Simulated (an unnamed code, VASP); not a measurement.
**BaTiO3: VASP beside the unnamed code**

```
CELL_PARAMETERS angstrom
3.96987 0.00000 0.00000
0.00000 3.96987 0.00000
0.00000 0.00000 4.00957
ATOMIC_POSITIONS crystal
Ba 0.50000 0.50000 0.50000
Ti 0.00000 0.00000 0.00000
O 0.50000 0.00000 0.00000
O 0.00000 0.50000 0.00000
O 0.00000 0.00000 0.50000
```

Alike in both runs: task single point; functional PBEsol; k mesh 8 × 8 × 8; occupations gaussian, width 0.02 eV; no spin polarisation.

|  | VASP | unnamed code |
| --- | --- | --- |
| version | VASP 6.6.1 | unnamed code |
| potentials or method | VASP PAW PBE potentials, release 64 (Ba_sv, Ti_sv, O) | scalar-relativistic, plane waves, PAW |
| plane-wave cutoff (eV) | 520 | 420 |
| valence electrons in the cell | 40 | 40 |

|  | VASP | unnamed code | unnamed code less VASP |
| --- | --- | --- | --- |
| gap on the k mesh at the Fermi level (eV) | 1.71 | 1.77 | +0.068 |
| least direct gap on the mesh (eV) | 1.85 | 1.87 | +0.029 |
| pressure (GPa) | 0.2 | -1.7 | -1.95 |
| traceless stress, the component that is largest in VASP (GPa) | -1.34 | -1.30 | +0.041 |

VASP's potentials were made for PBE, not for PBEsol.

Neither program's run includes spin-orbit coupling.

How long it took:

|  | VASP | unnamed code |
| --- | --- | --- |
| wall time | not given | 14 s |
| run on | 1 core | 1 thread |
| processor | Intel Xeon 6975P-C (Granite Rapids) | Intel Xeon Platinum 8488C (Sapphire Rapids) |
| launch command | `mpirun -np 1 vasp_std > vasp.out` | `dft run input.yaml --threads 1 --pin off --max-ram 2560MiB --backend cpu --events-out ev --progress --plain --runs-dir out` |

Each run was timed once on a host shared with other jobs, which can slow it. A run may also have computed things that aren't shown. The unnamed code was a development build. These times show the scale of the cost.
